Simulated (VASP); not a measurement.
# Be2Co in VASP: a series of runs

Be2Co is run at these levels: PBE; tasks: single point, relaxation of cell and atoms.

All numbers are computed with VASP 6.6.1; they aren't measurements. Logs are shortened: lines on timing, memory, paths and dates and some standing lists are left out, and cuts for length are marked.

### Step 1. The cell of the first run

The structure is hexagonal, space group P6/mmm (No. 191). Conventional cell: a = 3.501 Å, b = 3.501 Å, c = 2.391 Å, α = 90.00°, β = 90.00°, γ = 120.00°. Within 2.7 Å of Be (site symmetry -6m2) lie 5 Be at 2.02 to 2.39 Å and 6 Co at 2.35 Å. Co (site symmetry 6/mmm) has 12 Be at 2.35 Å and 2 Co at 2.39 Å within 3.1 Å.

The cell was generated, and may not be a known phase.

### Step 2. Single point, PBE

Contents of INCAR:

```
SYSTEM = Be2Co
PREC = Accurate ; ENCUT = 520
EDIFF = 1E-6 ; ISMEAR = 0
SIGMA = 0.1 ; LREAL = .False.
LASPH = .True. ; NELM = 60
ALGO = Fast ; ISIF = 2
LWAVE = .False. ; LCHARG = .True.
GGA = PE ; LELF = .True.
LVHAR = .True. ; NBANDS = 14
```

Contents of KPOINTS:

```
regular mesh
0
Gamma
  18 18 20
  0 0 0
```

Contents of POSCAR:

```
Be2Co
1.0
    3.5007457219      0.0000000000      0.0000000000
   -1.7503728610      3.0317347273      0.0000000000
    0.0000000000      0.0000000000      2.3907682497
Be Co
2 1
Direct
    0.3333333333      0.6666666667      0.5000000000
    0.6666666667      0.3333333333      0.5000000000
    0.0000000000      0.0000000000      0.0000000000
```

Potentials or basis: VASP PAW PBE potentials, release 64 (Be, Co).

Command:

```
> cat potpaw_PBE.64/Be/POTCAR potpaw_PBE.64/Co/POTCAR > POTCAR
> mpirun -np 1 vasp_std > vasp.out
```

OUTCAR:

```text
SYSTEM = Be2Co
   PREC = Accurate
   ENCUT = 520
   EDIFF = 1E-6
   ISMEAR = 0
   LREAL = .False.
   LASPH = .True.
   NELM = 60
   ISIF = 2
   GGA = PE

 ion  position               nearest neighbor table
   1  0.333  0.667  0.500-   2 2.02   2 2.02   2 2.02   3 2.35   3 2.35   3 2.35   3 2.35   3 2.35
                             3 2.35
   2  0.667  0.333  0.500-   1 2.02   1 2.02   1 2.02   3 2.35   3 2.35   3 2.35   3 2.35   3 2.35
                             3 2.35
   3  0.000  0.000  0.000-   1 2.35   2 2.35   1 2.35   2 2.35   1 2.35   1 2.35   2 2.35   2 2.35
                             2 2.35   2 2.35   1 2.35   1 2.35

  LATTYP: Found a hexagonal cell.
 ALAT       =     3.5007457219
 C/A-ratio  =     0.6829311351

  Lattice vectors:

 A1 = (   3.5007457219,   0.0000000000,   0.0000000000)
 A2 = (  -1.7503728610,   3.0317347273,   0.0000000000)
 A3 = (   0.0000000000,   0.0000000000,   2.3907682497)

Analysis of symmetry for initial positions (statically):
=====================================================================
 Subroutine PRICEL returns:
 Original cell was already a primitive cell.

 Routine SETGRP: Setting up the symmetry group for a
 hexagonal supercell.

 Subroutine GETGRP returns: Found 24 space group operations
 (whereof 24 operations were pure point group operations)
 out of a pool of 24 trial point group operations.

The static configuration has the point symmetry D_6h.

Analysis of symmetry for dynamics (positions and initial velocities):
=====================================================================
 Subroutine PRICEL returns:
 Original cell was already a primitive cell.

 Routine SETGRP: Setting up the symmetry group for a
 hexagonal supercell.

 Subroutine GETGRP returns: Found 24 space group operations
 (whereof 24 operations were pure point group operations)
 out of a pool of 24 trial point group operations.

The dynamic configuration has the point symmetry D_6h.

 Subroutine INISYM returns: Found 24 space group operations
 (whereof 24 operations are pure point group operations),
 and found     1 'primitive' translations

----------------------------------------------------------------------------------------

                                     Primitive cell

  volume of cell :      25.3740

  direct lattice vectors                    reciprocal lattice vectors
     3.500745722  0.000000000  0.000000000     0.285653423  0.164922081  0.000000000
    -1.750372861  3.031734727  0.000000000     0.000000000  0.329844162  0.000000000
     0.000000000  0.000000000  2.390768250     0.000000000  0.000000000  0.418275590

  length of vectors
     3.500745722  3.500745722  2.390768250     0.329844162  0.329844162  0.418275590

  position of ions in fractional coordinates (direct lattice)
     0.333333333  0.666666667  0.500000000
     0.666666667  0.333333333  0.500000000
     0.000000000  0.000000000  0.000000000

  ion indices of the primitive-cell ions
   primitive index   ion index
                 1           1
                 2           2
                 3           3

----------------------------------------------------------------------------------------

 KPOINTS: regular mesh

Automatic generation of k-mesh.
 Grid dimensions read from file:
 generate k-points for:   18   18   20

 Generating k-lattice:

  Cartesian coordinates                     Fractional coordinates (reciprocal lattice)
     0.015869635  0.009162338  0.000000000     0.055555556 -0.000000000  0.000000000
     0.000000000  0.018324676  0.000000000     0.000000000  0.055555556  0.000000000
     0.000000000  0.000000000  0.020913779     0.000000000  0.000000000  0.050000000

  Length of vectors
     0.018324676  0.018324676  0.020913779

  Shift w.r.t. Gamma in fractional coordinates (k-lattice)
     0.000000000  0.000000000  0.000000000

 Subroutine IBZKPT returns following result:
 ===========================================

 Found    407 irreducible k-points:

 Following reciprocal coordinates:
            Coordinates               Weight
  0.000000  0.000000  0.000000      1.000000
  0.055556  0.000000  0.000000      6.000000
  0.111111  0.000000  0.000000      6.000000
  0.166667  0.000000  0.000000      6.000000
  0.222222 -0.000000  0.000000      6.000000
  0.277778  0.000000  0.000000      6.000000
[... 16 lines left out ...]
  0.333333  0.111111  0.000000     12.000000
  0.388889  0.111111  0.000000     12.000000
 [... further k-points ...]
   k-points           NKPTS =    407   k-points in BZ     NKDIM =    407   number of bands    NBANDS=     14
   number of dos      NEDOS =    301   number of ions     NIONS =      3
   total plane-waves  NPLWV =  14112
   dimension x,y,z NGX =    28 NGY =   28 NGZ =   18
   dimension x,y,z NGXF=    56 NGYF=   56 NGZF=   36
   ions per type =               2   1
   NGX,Y,Z   is equivalent  to a cutoff of  13.30, 13.30, 12.52 a.u.
   NGXF,Y,Z  is equivalent  to a cutoff of  26.59, 26.59, 25.03 a.u.
 SYSTEM =  Be2Co
   PREC   = accura    normal or accurate (medium, high low for compatibility)
   ISTART =      0    job   : 0-new  1-cont  2-samecut
   ICHARG =      2    charge: 1-file 2-atom 10-const
   ISPIN  =      1    spin polarized calculation?
   LNONCOLLINEAR =      F non collinear calculations
   LSORBIT =      F    spin-orbit coupling
   LASPH  =      T    aspherical Exc in radial PAW
   ENCUT  =  520.0 eV  38.22 Ry    6.18 a.u.   6.51  6.51  4.45*2*pi/ulx,y,z
   NELM   =     60;   NELMIN=  2; NELMDL= -5     # of ELM steps
   EDIFF  = 0.1E-05   stopping-criterion for ELM
   LREAL  =      F    real-space projection
   EDIFFG = 0.1E-04   stopping-criterion for IOM
   NSW    =      0    number of steps for IOM
   IBRION =     -1    ionic relax: 0-MD 1-quasi-New 2-CG
   NFREE  =      0    steps in history (QN), initial steepest desc. (CG)
   ISIF   =      2    stress and relaxation
   ISYM   =      2    0-nonsym 1-usesym 2-fastsym
   POTIM  = 0.5000    time-step for ionic-motion
   TEBEG  =    0.0;   TEEND  =   0.0 temperature during run
   PSTRESS=    0.0 pullay stress
   NELECT =      13.0000    total number of electrons
   NUPDOWN=      -1.0000    fix difference up-down
   EMIN   =  10.00;   EMAX   =-10.00  energy-range for DOS
   EFERMI =   0.00;   METHOD = LEGACY
   ISMEAR =     0;   SIGMA  =   0.10  broadening in eV -4-tet -1-fermi 0-gaus
   EFERMI_NEDOS =   21; number of points for ismear=-14 and -15
   IALGO  =     68    algorithm
   IMIX   =      4    mixing-type and parameters
     AMIX     =   0.40;   BMIX     =  1.00
     AMIX_MAG =   1.60;   BMIX_MAG =  1.00
  volume/ion in A,a.u.               =       8.46        57.08
  Fermi-wavevector in a.u.,A,eV,Ry     =   1.309965  2.475474 23.347693  1.716007
  Thomas-Fermi vector in A             =   2.440527
   LORBIT       =      0    0 simple, 1 ext, 2 COOP (PROOUT), +10 PAW based schemes
   GGA     = PE    functional components
   LHFCALC =     F    Hartree Fock is set to
   AEXX    =    0.0000 exact exchange contribution
   IVDW    =     0    specifies the selected vdW correction
   LEPSILON=     F    determine dielectric tensor
   LRPA    =     F    only Hartree local field effects (RPA)
 non-spin polarized calculation
 RMM-DIIS sequential band-by-band and
 Gauss-broadening in eV      SIGMA  =   0.10
  energy-cutoff  :      520.00
  volume of cell :       25.37
 maximum number of plane-waves:       716
 NGX is ok and might be reduce to    28
   NGX = 13   NGY = 13   NGZ =  9

 number of electron      12.9999999 magnetization

 Free energy of the ion-electron system (eV)
  ---------------------------------------------------
  ext. energy  EPLUGINS =         0.00000000
  ---------------------------------------------------
  free energy    TOTEN  =       -15.37252183 eV

  energy without entropy =      -15.36631401  energy(sigma->0) =      -15.36941792

 E-fermi :   8.1414     XC(G=0): -11.9485

 val. band max:        8.1410903964   @ k =   0.3889   0.2222   0.1000
 cond. band min:       8.1413959692   @ k =   0.3333   0.0556   0.2000
 fundamental gap:      0.0003055727
 Fermi energy:         8.1413765941

 k-point     1 :       0.0000    0.0000    0.0000
  band No.  band energies     occupation
      1      -1.8126      2.00000
      2       5.0159      2.00000
      3       5.0159      2.00000
      4       5.3530      2.00000
      5       7.9418      1.99524
      6       7.9418      1.99524
      7      12.0786      0.00000
      8      12.0786      0.00000
      9      12.4317      0.00000
     10      12.4317      0.00000
     11      15.8472      0.00000
     12      17.7874      0.00000
     13      20.5646      0.00000
     14      26.2887      0.00000

 k-point     2 :       0.0556    0.0000    0.0000
  band No.  band energies     occupation
      1      -1.7698      2.00000
      2       4.9749      2.00000
      3       5.0351      2.00000
      4       5.3498      2.00000
      5       7.9343      1.99659
      6       7.9407      1.99546
      7      11.2927      0.00000
      8      11.3749      0.00000
      9      13.1040      0.00000
     10      13.2067      0.00000
     11      15.9801      0.00000
     12      17.8445      0.00000
     13      20.7266      0.00000
     14      26.1788      0.00000
[... 343 lines left out ...]
      1       0.2993      2.00000
      2       2.8502      2.00000
      3       4.7829      2.00000
      4       6.0015      2.00000
      5       7.0946      2.00000
      6       7.7198      2.00000
      7       7.7458      2.00000
      8       7.8956      1.99949
      9      15.0506      0.00000
     10      18.9840      0.00000
     11      20.2808      0.00000
     12      21.9708      0.00000
     13      23.0006      0.00000
     14      23.7477      0.00000

 k-point    24 :       0.3889    0.1111    0.0000
  band No.  band energies     occupation
      1       0.8372      2.00000
      2       2.2484      2.00000
      3       4.7383      2.00000
      4       6.1383      2.00000
      5       7.0118      2.00000
      6       7.4092      2.00000
      7       7.7303      2.00000
      8       7.8910      1.99960
      9      15.0538      0.00000
     10      20.1364      0.00000
     11      20.7905      0.00000
     12      22.4753      0.00000
     13      22.5218      0.00000
     14      23.1773      0.00000

 [... further k-points ...]

------------------------ aborting loop because EDIFF is reached ----------------------------------------

  FORCE on cell =-STRESS in cart. coord.  units (eV):
  Direction    XX          YY          ZZ          XY          YZ          ZX
  --------------------------------------------------------------------------------------
  -------------------------------------------------------------------------------------
  Total       -0.0310234     -0.0310234     -0.0342225      0.0000000      0.0000000     -0.0000000
  in kB       -1.9588962     -1.9588962     -2.1608940      0.0000000      0.0000000     -0.0000000
  external PRESSURE =      -2.0262288 kB  Pullay stress =       0.0000000 kB

 VOLUME and BASIS-vectors are now :
 -----------------------------------------------------------------------------
  energy-cutoff  :      520.00
  volume of cell :       25.37
      direct lattice vectors                 reciprocal lattice vectors
     3.500745722  0.000000000  0.000000000     0.285653423  0.164922081  0.000000000
    -1.750372861  3.031734727  0.000000000     0.000000000  0.329844162  0.000000000
     0.000000000  0.000000000  2.390768250     0.000000000  0.000000000  0.418275590

 POSITION                                       TOTAL-FORCE (eV/Angst)
 -----------------------------------------------------------------------------------
     -0.00000      2.02116      1.19538        -0.000000     -0.000000     -0.000000
      1.75037      1.01058      1.19538         0.000000      0.000000      0.000000
      0.00000      0.00000      0.00000        -0.000000      0.000000     -0.000000
 -----------------------------------------------------------------------------------
    total drift:                               -0.000000      0.000000      0.000000

  FREE ENERGIE OF THE ION-ELECTRON SYSTEM (eV)
  ---------------------------------------------------
  free  energy   TOTEN  =       -15.3725218345 eV

  energy  without entropy=      -15.3663140100  energy(sigma->0) =      -15.36941792
```

Run time: 5 min. Hardware: 1 thread of Intel Xeon 8259CL, shared host; peak memory 0.27 GiB.

Results:

* Free energy: -15.3725 eV
* Pressure: -0.2 GPa
* Band gap on the k mesh: zero (an odd number of electrons rules out a gap without spin polarisation)

Caveat: the run has no spin polarisation. Spin polarisation is off, so any magnetic state and its effect on volume and gap are missing.

### Step 3. Relaxation of cell and atoms, PBE, collinear spin, ferromagnetic start

This run uses another cell than the first one, of 7.30 Å³/atom.

Contents of INCAR:

```
PREC = Accurate
ENCUT = 600
EDIFF = 1E-6
ISMEAR = 0
SIGMA = 0.1
LREAL = False
LASPH = True
NELM = 150
ALGO = Normal
ISIF = 3
LWAVE = False
LCHARG = False
ISPIN = 2
MAGMOM = 0 0 3
LORBIT = 11
LMAXMIX = 4
GGA = PE
IBRION = 2
NSW = 90
EDIFFG = -0.04
```

Contents of KPOINTS:

```
regular mesh
0
Gamma
  6 6 6
```

Contents of POSCAR:

```
Be2Co
1.0
    2.8027795000      0.0000000000      0.0000000000
   -1.4013897500      2.4272782400      0.0000000000
    0.0000000000      0.0000000000      3.2177249600
Be Co
2 1
Direct
    0.3333333300      0.6666666700      0.5000000000
    0.6666666700      0.3333333300      0.5000000000
    0.0000000000      0.0000000000      0.0000000000
```

Potentials or basis: VASP PAW PBE potentials, release 64 (Be, Co).

Command:

```
> cat potpaw_PBE.64/Be/POTCAR potpaw_PBE.64/Co/POTCAR > POTCAR
> mpirun -np 1 vasp_std > vasp.out
```

Run time: 4.2 min. Hardware: 1 thread of Intel Xeon 8259CL, shared host; peak memory 0.17 GiB.

The run converged. Its results:

```yaml
Free_energy: -15.3693 eV
Relaxed_volume: 8.46 Å³/atom
Relaxed_cell: a = 3.499 Å, b = 3.499 Å, c = 2.392 Å, α = 90.00°, β = 90.00°, γ = 120.00°
Space_group_after_relaxing_to_0.1_Å: P6/mmm (No. 191)
Energy_gained_by_relaxing: 1183.7 meV/atom
Ionic_steps: 10
Pressure_after_relaxing: -0.1 GPa
Net_moment: 0.00 μB per cell
Valence_electrons_inside_the_program's_atomic_spheres: Be 1.20; Co 8.48
```

Stress tensor (GPa, compression positive):
```
-0.16  0.00  0.00
 0.00 -0.16  0.00
 0.00  0.00 -0.03
```

The path:
| step | energy change (eV) | largest force (eV/Å) | pressure (GPa) | volume (Å³) |
| --- | --- | --- | --- | --- |
| 1 | 0.0000 | 0.0000 | 49.02 | 21.89 |
| 2 | -2.1336 | 0.0000 | -12.48 | 29.31 |
| 3 | -2.2088 | 0.0000 | -17.63 | 30.70 |
| 4 | -3.3783 | 0.0000 | -13.57 | 27.83 |
| 5 | -3.4961 | 0.0000 | -9.84 | 27.03 |
| 6 | -3.5090 | 0.0000 | -7.92 | 26.69 |
| 7 | -3.5470 | 0.0000 | 3.12 | 24.92 |
| 8 | -3.5508 | 0.0000 | 0.32 | 25.31 |
| 9 | -3.5508 | 0.0000 | 0.15 | 25.34 |
| 10 | -3.5511 | 0.0000 | -0.12 | 25.37 |

Final structure:
```cif
data_structure
_symmetry_space_group_name_H-M 'P 1'
_symmetry_Int_Tables_number 1
_cell_length_a 3.4993
_cell_length_b 3.4993
_cell_length_c 2.3923
_cell_angle_alpha 90.000
_cell_angle_beta 90.000
_cell_angle_gamma 120.000
_cell_volume 25.37
loop_
_atom_site_label
_atom_site_type_symbol
_atom_site_fract_x
_atom_site_fract_y
_atom_site_fract_z
_atom_site_occupancy
Be1 Be 0.33333 0.66667 0.50000 1
Be2 Be 0.66667 0.33333 0.50000 1
Co1 Co 0.00000 0.00000 0.00000 1
```

Levels at points of the mesh, in eV from the Fermi level:
Spin up:
```tsv
k point	band 2	band 3	band 4	band 5	band 6	band 7	band 8	band 9	band 10	band 11
(0.00, 0.00, 0.00)	-3.07	-3.07	-2.73	-0.14	-0.14	4.00	4.00	4.35	4.35	7.77
(0.50, 0.00, 0.00)	-6.32	-2.87	-1.75	-1.08	-1.06	-0.37	-0.18	6.43	12.87	13.79
(0.00, 0.00, 0.50)	-3.58	-2.44	-2.44	-1.20	-1.20	1.67	4.34	4.34	6.46	11.68
(0.50, 0.00, 0.50)	-3.24	-2.88	-2.18	-1.73	-0.62	-0.19	3.40	4.13	5.12	8.51
```
Spin down:
```
           k point  band 4  band 5  band 6  band 7  band 8  band 9
(0.00, 0.00, 0.00)   -2.73   -0.14   -0.14    4.00    4.00    4.35
(0.50, 0.00, 0.00)   -1.75   -1.08   -1.06   -0.37   -0.18    6.43
(0.00, 0.00, 0.50)   -2.44   -1.20   -1.20    1.67    4.34    4.34
(0.50, 0.00, 0.50)   -2.18   -1.73   -0.62   -0.19    3.40    4.13
```

Caveat: the k points lie up to 0.44 Å⁻¹ apart in the final cell; the volume moved by over 15 % at a fixed basis, so the end points are rough; the moments typed at the start vanished in this run.

### Step 4. Single point, PBE

Contents of INCAR:

```
  ALGO = Normal
  EDIFF = 1E-6
  ENCUT = 520
  GGA = PE
  ISIF = 2
  ISMEAR = 0
  LASPH = T
  LCHARG = F
  LREAL = F
  LWAVE = F
  NBANDS = 22
  NELM = 60
  PREC = Accurate
  SIGMA = 0.2
```

Contents of KPOINTS:

```
k-points
0
Gamma
  8 6 4
```

Contents of POSCAR:

```
Be2Co
1.0
    0.0000996920      0.0001506111     -2.3885280205
    1.7514275276     -3.0327665941      0.0000804865
   -5.2540350246     -3.0326261899      0.0003695728
Be Co
4 2
Direct
    0.4995130598      0.5000618518      0.8333488815
    0.4969634442     -0.0000452754      0.3333469733
    0.5004361632      0.0000469649      0.6666511677
    0.5031120099      0.4999071015      0.1666675593
   -0.0003528966      0.5000143908      0.5000282580
    0.0003282194      0.0000149664     -0.0000428398
```

Command:

```
> cat potpaw_PBE.64/Be/POTCAR potpaw_PBE.64/Co/POTCAR > POTCAR
> mpirun -np 1 vasp_std > vasp.out
```

Wall time 3.2 min (1 thread of Intel Xeon 8259CL, shared host); peak memory 0.23 GiB.

The run converged. Its results:

- Free energy: -30.7699 eV
- Pressure: 0.0 GPa
- Largest force: 0.008 eV/Å
- Band gap on the k mesh: zero (bands 13 and 14 overlap by 2.20 eV)

Forces on the atoms (eV/Å):
```
Be  -0.004 -0.002  0.001
Be  -0.003 -0.003 -0.005
Be   0.003  0.003 -0.001
Be   0.005  0.001  0.006
Co   0.001  0.001 -0.001
Co  -0.002  0.000  0.000
```

Stress tensor (GPa, compression positive):
```
-0.05  0.01  0.01
 0.01  0.00  0.01
 0.01  0.01  0.10
```

Levels at points of the mesh, in eV from the Fermi level:
| k point | band 10 | band 11 | band 12 | band 13 | band 14 | band 15 | band 16 | band 17 |
| --- | --- | --- | --- | --- | --- | --- | --- | --- |
| (0.00, 0.00, 0.00) | -1.13 | -0.43 | -0.25 | -0.22 | -0.21 | 3.91 | 3.92 | 4.28 |
| (0.50, 0.00, 0.00) | -1.26 | -1.26 | -0.68 | -0.25 | 1.61 | 3.33 | 4.07 | 4.29 |
| (0.00, 0.50, 0.00) | -1.15 | -0.43 | -0.43 | -0.39 | -0.39 | -0.29 | -0.29 | 8.69 |
| (0.50, 0.50, 0.00) | -1.51 | -0.50 | -0.50 | 0.53 | 0.53 | 2.62 | 2.62 | 4.20 |
| (0.00, 0.00, 0.50) | -0.33 | -0.23 | -0.23 | 0.15 | 0.15 | 0.74 | 0.74 | 6.16 |
| (0.50, 0.00, 0.50) | -1.74 | -0.99 | -0.99 | 1.21 | 1.21 | 4.22 | 4.23 | 4.73 |
| (0.00, 0.50, 0.50) | -1.15 | -1.14 | -1.14 | -0.44 | -0.44 | -0.25 | -0.25 | 6.35 |
| (0.50, 0.50, 0.50) | -1.78 | -0.68 | -0.68 | -0.26 | -0.26 | 3.34 | 3.34 | 4.07 |

Caveat: the run has no spin polarisation. Spin polarisation is off, so any magnetic state and its effect on volume and gap are missing.

The gap in the log of VASP goes by the Fermi energy; the results here count the filled bands.